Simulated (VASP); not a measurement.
# Fe (Fm-3m) in VASP: notebook, part 2 of 2

VASP 6.6.1.

## (3) Single point, PBE

This run uses another cell than the first one, of 10.27 Å³/atom, 0.980 times its volume.

INCAR

```
  PREC = Accurate
  ENCUT = 520
  EDIFF = 1E-6
  ISMEAR = -1
  SIGMA = 0.06122561905347299
  LREAL = False
  LASPH = True
  NELM = 100
  ALGO = Normal
  ISIF = 2
  LWAVE = False
  LCHARG = False
  GGA = PE
  NBANDS = 10
```

KPOINTS

```
regular mesh
0
Gamma
  54 54 54
```

POSCAR

```
Fe
1.0
    0.0000000000      1.7250450174      1.7250450174
    1.7250450174      0.0000000000      1.7250450174
    1.7250450174      1.7250450174      0.0000000000
Fe
1
Direct
    0.0000000000      0.0000000000      0.0000000000
```

Potentials or basis: VASP PAW PBE potentials, release 64 (Fe).

Command:

```console
$ cat potpaw_PBE.64/Fe/POTCAR > POTCAR
$ mpirun -np 1 vasp_std > vasp.out
```

OUTCAR:

```text
PREC = Accurate
   ENCUT = 520
   EDIFF = 1E-6
   ISMEAR = -1
   LREAL = False
   LASPH = True
   NELM = 100
   ISIF = 2
   GGA = PE

 ion  position               nearest neighbor table
   1  0.000  0.000  0.000-

  LATTYP: Found a face centered cubic cell.
 ALAT       =     3.4500900348

  Lattice vectors:

 A1 = (   0.0000000000,   1.7250450174,   1.7250450174)
 A2 = (   1.7250450174,   0.0000000000,   1.7250450174)
 A3 = (   1.7250450174,   1.7250450174,   0.0000000000)

Analysis of symmetry for initial positions (statically):
=====================================================================
 Subroutine PRICEL returns:
 Original cell was already a primitive cell.

 Routine SETGRP: Setting up the symmetry group for a
 face centered cubic supercell.

 Subroutine GETGRP returns: Found 48 space group operations
 (whereof 48 operations were pure point group operations)
 out of a pool of 48 trial point group operations.

The static configuration has the point symmetry O_h .

Analysis of symmetry for dynamics (positions and initial velocities):
=====================================================================
 Subroutine PRICEL returns:
 Original cell was already a primitive cell.

 Routine SETGRP: Setting up the symmetry group for a
 face centered cubic supercell.

 Subroutine GETGRP returns: Found 48 space group operations
 (whereof 48 operations were pure point group operations)
 out of a pool of 48 trial point group operations.

The dynamic configuration has the point symmetry O_h .

 Subroutine INISYM returns: Found 48 space group operations
 (whereof 48 operations are pure point group operations),
 and found     1 'primitive' translations

[... 106 lines left out ...]
   EFERMI =   0.00;   METHOD = LEGACY
   ISMEAR =    -1;   SIGMA  =   0.06  broadening in eV -4-tet -1-fermi 0-gaus
   EFERMI_NEDOS =   21; number of points for ismear=-14 and -15
   IALGO  =     38    algorithm
   IMIX   =      4    mixing-type and parameters
     AMIX     =   0.40;   BMIX     =  1.00
     AMIX_MAG =   1.60;   BMIX_MAG =  1.00
  volume/ion in A,a.u.               =      10.27        69.28
  Fermi-wavevector in a.u.,A,eV,Ry     =   1.506472  2.846819 30.877849  2.269458
  Thomas-Fermi vector in A             =   2.617185
   LORBIT       =      0    0 simple, 1 ext, 2 COOP (PROOUT), +10 PAW based schemes
   GGA     = PE    functional components
   LHFCALC =     F    Hartree Fock is set to
   AEXX    =    0.0000 exact exchange contribution
   IVDW    =     0    specifies the selected vdW correction
   LEPSILON=     F    determine dielectric tensor
   LRPA    =     F    only Hartree local field effects (RPA)
 non-spin polarized calculation
  energy-cutoff  :      520.00
  volume of cell :       10.27
 maximum number of plane-waves:       291
   NGX =  9   NGY =  9   NGZ =  9

 number of electron       8.0000007 magnetization

 Free energy of the ion-electron system (eV)
  ---------------------------------------------------
  ext. energy  EPLUGINS =         0.00000000
  ---------------------------------------------------
  free energy    TOTEN  =        -8.08587855 eV

  energy without entropy =       -8.06439147  energy(sigma->0) =       -8.07513501

 E-fermi :   6.7632     XC(G=0): -13.7487

 val. band max:        6.7627302915   @ k =   0.1481   0.0741   0.0185
 cond. band min:       6.7635909057   @ k =   0.1111   0.0741   0.0000
 fundamental gap:      0.0008606142
 Fermi energy:         6.7632237383

 k-point     1 :       0.0000    0.0000    0.0000
  band No.  band energies     occupation
      1      -2.0496      2.00000
      2       5.1457      2.00000
      3       5.1457      2.00000
      4       5.1457      2.00000
      5       6.6901      1.53532
      6       6.6901      1.53532
      7      30.0662      0.00000
      8      35.5499      0.00000
      9      35.5499      0.00000
     10      35.5499      0.00000
[... 287 lines left out ...]
 k-point    24 :       0.4259    0.0000    0.0000
  band No.  band energies     occupation
      1       1.8797      2.00000
      2       5.1006      2.00000
      3       5.1006      2.00000
      4       6.3043      1.99889
      5       7.6337      0.00000
      6       7.6337      0.00000
      7      16.1620      0.00000
      8      28.8391      0.00000
      9      33.7811      0.00000
     10      33.7811      0.00000

 [... further k-points ...]
[... 5 lines left out ...]
  --------------------------------------------------------------------------------------
  -------------------------------------------------------------------------------------
  Total       -0.0464353     -0.0464353     -0.0464353      0.0000000     -0.0000000      0.0000000
  in kB       -7.2464892     -7.2464892     -7.2464892      0.0000000     -0.0000000      0.0000000
  external PRESSURE =      -7.2464892 kB  Pullay stress =       0.0000000 kB

 VOLUME and BASIS-vectors are now :
 -----------------------------------------------------------------------------
  energy-cutoff  :      520.00
  volume of cell :       10.27
      direct lattice vectors                 reciprocal lattice vectors
     0.000000000  1.725045017  1.725045017    -0.289847508  0.289847508  0.289847508
     1.725045017  0.000000000  1.725045017     0.289847508 -0.289847508  0.289847508
     1.725045017  1.725045017  0.000000000     0.289847508  0.289847508 -0.289847508

 POSITION                                       TOTAL-FORCE (eV/Angst)
 -----------------------------------------------------------------------------------
      0.00000      0.00000      0.00000         0.000000     -0.000000      0.000000
 -----------------------------------------------------------------------------------
    total drift:                                0.000000     -0.000000      0.000000

  FREE ENERGIE OF THE ION-ELECTRON SYSTEM (eV)
  ---------------------------------------------------
  free  energy   TOTEN  =        -8.0858785489 eV

  energy  without entropy=       -8.0643914742  energy(sigma->0) =       -8.07513501
```

OSZICAR:

```text
N       E                     dE             d eps       ncg     rms          rms(c)
DAV:   1     0.164646184023E+02    0.16465E+02   -0.44052E+03 82070   0.106E+03
DAV:   2    -0.912509673772E+01   -0.25590E+02   -0.24042E+02 78166   0.132E+02
DAV:   3    -0.965387066224E+01   -0.52877E+00   -0.52545E+00 85544   0.239E+01
DAV:   4    -0.965588653852E+01   -0.20159E-02   -0.20156E-02 82530   0.135E+00
DAV:   5    -0.965590046046E+01   -0.13922E-04   -0.13922E-04 82986   0.109E-01    0.121E+01
DAV:   6    -0.821132191774E+01    0.14446E+01   -0.13075E+01 84380   0.563E+01    0.191E+00
DAV:   7    -0.810528493060E+01    0.10604E+00   -0.70430E-01 85212   0.128E+01    0.736E-01
DAV:   8    -0.809111444827E+01    0.14170E-01   -0.88369E-03114254   0.920E-01    0.325E-01
DAV:   9    -0.808589190838E+01    0.52225E-02   -0.37381E-03 95804   0.381E-01    0.551E-02
DAV:  10    -0.808587949603E+01    0.12412E-04   -0.36850E-05105210   0.776E-02    0.183E-02
DAV:  11    -0.808587854892E+01    0.94711E-06   -0.11891E-06 51394   0.103E-02
   1 F= -.80858785E+01 E0= -.80751350E+01  d E =-.214871E-01
```

stdout:

```text
POSCAR found type information on POSCAR Fe
 POSCAR found :  1 types and       1 ions
 scaLAPACK will be used
 LDA part: xc-table for (Slater+PW92), standard interpolation
 POSCAR, INCAR and KPOINTS ok, starting setup
 FFT: planning ... GRIDC
 FFT: planning ... GRID_SOFT
 FFT: planning ... GRID
 WAVECAR not read
 entering main loop
```

Wall time 5.3 min (1 thread of Oxide Virtual Turin-like, shared host); peak memory 0.47 GiB.

What came out:

| Property | Result |
| --- | --- |
| Free energy | -8.0859 eV |
| Pressure | -0.7 GPa |
| Band gap on the k mesh | zero (band 4 reaches 8.03 eV, above the bottom of band 5 at 5.96 eV) |

Levels at points of the mesh, in eV from the Fermi level:
| k point | band 1 | band 2 | band 3 | band 4 | band 5 | band 6 | band 7 | band 8 | band 9 |
| --- | --- | --- | --- | --- | --- | --- | --- | --- | --- |
| (0.00, 0.00, 0.00) | -8.81 | -1.62 | -1.62 | -1.62 | -0.07 | -0.07 | 23.30 | 28.79 | 28.79 |
| (0.50, 0.00, 0.00) | -4.82 | -1.71 | -1.71 | 0.20 | 0.99 | 0.99 | 8.31 | 21.87 | 26.98 |
| (0.50, 0.50, 0.00) | -4.92 | -4.17 | 0.96 | 1.26 | 1.26 | 3.26 | 11.71 | 16.23 | 16.23 |

Caveat: the run has no spin polarisation.

## (4) Single point, PBE

INCAR

```
SYSTEM = Fe
  PREC = Accurate
  ENCUT = 520
  EDIFF = 1E-6
  ISMEAR = -1
  SIGMA = 0.06122561905347299
  LREAL = .False.
  LASPH = .True.
  NELM = 80
  ALGO = Normal
  ISIF = 2
  LWAVE = .False.
  LCHARG = .True.
  GGA = PE
  LELF = .True.
  LVHAR = .True.
  NBANDS = 10
```

KPOINTS

```
regular mesh
0
Gamma
  54 54 54
  0 0 0
```

POSCAR

```
Fe
1.0
    0.0000000000      1.7364694895      1.7364694895
    1.7364694895      0.0000000000      1.7364694895
    1.7364694895      1.7364694895      0.0000000000
Fe
1
Direct
    0.0000000000      0.0000000000      0.0000000000
```

Command:

```console
$ cat potpaw_PBE.64/Fe/POTCAR > POTCAR
$ mpirun -np 1 vasp_std > vasp.out
```

Run time: 5.2 min. Hardware: 1 thread of Oxide Virtual Turin-like, shared host; peak memory 0.47 GiB.

Results (log left out):

| Item | Value |
| --- | --- |
| Free energy | -8.0814 eV |
| Pressure | -6.0 GPa |
| Band gap on the k mesh | zero (band 4 reaches 7.77 eV, above the bottom of band 5 at 5.77 eV) |

Levels at points of the mesh, in eV from the Fermi level:
```
           k point  band 2  band 3  band 4  band 5  band 6  band 7
(0.00, 0.00, 0.00)   -1.57   -1.57   -1.57   -0.07   -0.07   23.14
(0.50, 0.00, 0.00)   -1.66   -1.66    0.20    0.96    0.96    8.11
(0.50, 0.50, 0.00)   -4.05    0.93    1.23    1.23    3.20   11.49
```

Caveat: the run has no spin polarisation. Spin polarisation is off, so any magnetic state and its effect on volume and gap are missing.

## (5) Single point, PBE

This run uses another cell than the first one, of 10.68 Å³/atom, 1.020 times its volume.

INCAR

```
PREC     = Accurate       # precision mode
ENCUT    = 520            # plane-wave cutoff, eV
EDIFF    = 1E-7           # SCF threshold, eV
ISMEAR   = -1             # smearing method
SIGMA    = 0.06122561905347299 # smearing width, eV
LREAL    = F              # projectors in reciprocal space
LASPH    = T              # aspherical terms in the spheres
NELM     = 60             # most SCF steps
ALGO     = Normal         # electronic algorithm
ISIF     = 2              # what is computed and relaxed
LWAVE    = F              # write WAVECAR
LCHARG   = F              # write CHGCAR
GGA      = PE             # functional
NBANDS   = 10             # bands
```

KPOINTS

```
Automatic mesh
0
Gamma
  54 54 54
```

POSCAR

```
Fe
1.0
    0.0000000000      1.7477455814      1.7477455814
    1.7477455814      0.0000000000      1.7477455814
    1.7477455814      1.7477455814      0.0000000000
Fe
1
Direct
    0.0000000000      0.0000000000      0.0000000000
```

Potentials or basis: VASP PAW PBE potentials, release 64 (Fe).

Command:

```console
$ cat potpaw_PBE.64/Fe/POTCAR > POTCAR
$ mpirun -np 1 vasp_std > vasp.out
```

OUTCAR:

```text
PREC = Accurate
   ENCUT = 520
   EDIFF = 1E-7
   ISMEAR = -1
   LREAL = F
   LASPH = T
   NELM = 60
   ISIF = 2
   GGA = PE

 ion  position               nearest neighbor table
   1  0.000  0.000  0.000-

  LATTYP: Found a face centered cubic cell.
 ALAT       =     3.4954911628

  Lattice vectors:

 A1 = (   0.0000000000,   1.7477455814,   1.7477455814)
 A2 = (   1.7477455814,   0.0000000000,   1.7477455814)
 A3 = (   1.7477455814,   1.7477455814,   0.0000000000)

Analysis of symmetry for initial positions (statically):
=====================================================================
 Subroutine PRICEL returns:
 Original cell was already a primitive cell.

 Routine SETGRP: Setting up the symmetry group for a
 face centered cubic supercell.

 Subroutine GETGRP returns: Found 48 space group operations
 (whereof 48 operations were pure point group operations)
 out of a pool of 48 trial point group operations.

The static configuration has the point symmetry O_h .

Analysis of symmetry for dynamics (positions and initial velocities):
=====================================================================
 Subroutine PRICEL returns:
[... 162 lines left out ...]
  band No.  band energies     occupation
      1      -2.2564      2.00000
      2       4.8043      2.00000
      3       4.8043      2.00000
      4       4.8043      2.00000
      5       6.2606      1.52318
      6       6.2606      1.52318
      7      29.3041      0.00000
      8      34.5050      0.00000
      9      34.5050      0.00000
     10      34.5050      0.00000
[... 287 lines left out ...]
 k-point    24 :       0.4259    0.0000    0.0000
  band No.  band energies     occupation
      1       1.6587      2.00000
      2       4.7639      2.00000
      3       4.7639      2.00000
      4       5.8907      1.99851
      5       7.1515      0.00000
      6       7.1515      0.00000
      7      15.3407      0.00000
      8      28.0911      0.00000
      9      32.6108      0.00000
     10      32.6108      0.00000

 [... further k-points ...]

------------------------ aborting loop because EDIFF is reached ----------------------------------------

  FORCE on cell =-STRESS in cart. coord.  units (eV):
  Direction    XX          YY          ZZ          XY          YZ          ZX
  --------------------------------------------------------------------------------------
  -------------------------------------------------------------------------------------
  Total       -0.7171676     -0.7171676     -0.7171676      0.0000000      0.0000000     -0.0000000
  in kB     -107.6134617   -107.6134617   -107.6134617      0.0000000      0.0000000     -0.0000000
  external PRESSURE =    -107.6134617 kB  Pullay stress =       0.0000000 kB

 VOLUME and BASIS-vectors are now :
 -----------------------------------------------------------------------------
  energy-cutoff  :      520.00
  volume of cell :       10.68
      direct lattice vectors                 reciprocal lattice vectors
     0.000000000  1.747745581  1.747745581    -0.286082829  0.286082829  0.286082829
     1.747745581  0.000000000  1.747745581     0.286082829 -0.286082829  0.286082829
     1.747745581  1.747745581  0.000000000     0.286082829  0.286082829 -0.286082829

 POSITION                                       TOTAL-FORCE (eV/Angst)
 -----------------------------------------------------------------------------------
      0.00000      0.00000      0.00000         0.000000      0.000000      0.000000
 -----------------------------------------------------------------------------------
    total drift:                                0.000000     -0.000000      0.000000

  FREE ENERGIE OF THE ION-ELECTRON SYSTEM (eV)
  ---------------------------------------------------
  free  energy   TOTEN  =        -8.0705750912 eV

  energy  without entropy=       -8.0477481783  energy(sigma->0) =       -8.05916163
```

Run time: 5 min. Hardware: 1 thread of Oxide Virtual Turin-like, shared host; peak memory 0.48 GiB.

What came out:

| Quantity | Value |
| --- | --- |
| Free energy | -8.0706 eV |
| Pressure | -10.8 GPa |
| Band gap on the k mesh | zero (band 4 reaches 7.52 eV, above the bottom of band 5 at 5.58 eV) |

Caveat: the run has no spin polarisation.

## (6) The runs side by side

```csv
cell,k mesh,gap on the mesh (eV),pressure (GPa)
"a = 2.456 Å, angles 60.0°, 1 atom",27 × 27 × 27,none,-6.0
"a = 2.440 Å, angles 60.0°, 1 atom",54 × 54 × 54,none,-0.7
"a = 2.456 Å, angles 60.0°, 1 atom",54 × 54 × 54,none,-6.0
"a = 2.472 Å, angles 60.0°, 1 atom",54 × 54 × 54,none,-10.8
```

Alike in all rows: task single point; level PBE; potentials or basis VASP PAW PBE potentials, release 64 (Fe); no spin polarisation; cutoff (eV) 520; smearing fermi-dirac 0.0612256 eV.

Caveats: the run has no spin polarisation.

Total energies depend on the potentials used, so only differences within one code and one set of settings carry meaning.
